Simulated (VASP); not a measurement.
Set up this calculation in VASP 6.6.1, as the native input.

- Task: single point
- Functional: PBE
- Potentials or basis: VASP PAW PBE potentials, release 64 (Sr_sv, Bi_d)
- Cutoff: 500 eV
- k mesh: 12 × 12 × 4
- Occupations: gaussian, width 0.1 eV
- Spin: no spin polarisation
- Dipole correction: no
- Further INCAR settings: ALGO = Normal; EDIFF = 1e-06; NBANDS = 30

The structure of Sr3Bi lies in POSCAR:

```
Sr3Bi
1.0
    4.7670063644      0.0000000000      0.0000000000
   -2.3835031822      4.1283486116      0.0000000000
    0.0000000000      0.0000000000     10.8843207870
Sr Bi
3 1
Direct
    0.6666666667      0.3333333333      0.5000000000
    0.3333333333      0.6666666667      0.1733433861
    0.3333333333      0.6666666667      0.8266566139
    0.6666666667      0.3333333333      0.0000000000
```

The input as run:

INCAR

```
SYSTEM = Sr3Bi
PREC = Accurate
ENCUT = 500
EDIFF = 1E-6
ISMEAR = 0
SIGMA = 0.1
LREAL = .FALSE.
LASPH = .TRUE.
NELM = 120
ALGO = Normal
ISIF = 2
LWAVE = .FALSE.
LCHARG = .FALSE.
GGA = PE
NBANDS = 30
GGA_COMPAT = .FALSE.
```

KPOINTS

```
regular mesh
0
G
  12 12 4
  0 0 0
```

Potentials or basis: VASP PAW PBE potentials, release 64 (Sr_sv, Bi_d).

Launch:

```sh
$ cat potpaw_PBE.64/Sr_sv/POTCAR potpaw_PBE.64/Bi_d/POTCAR > POTCAR
$ mpirun -np 1 vasp_std > vasp.out
```

Results of the run:

The pressure is 0.0 GPa. The largest force is 0.014 eV/Å and the band gap on the k mesh is zero (an odd number of electrons rules out a gap without spin polarisation).

Caveat: spin-orbit coupling is left out, which moves the levels of the heavy elements.

It took 6.3 min on 1 thread of Intel Xeon 8481C (shared host), peak memory 0.51 GiB.
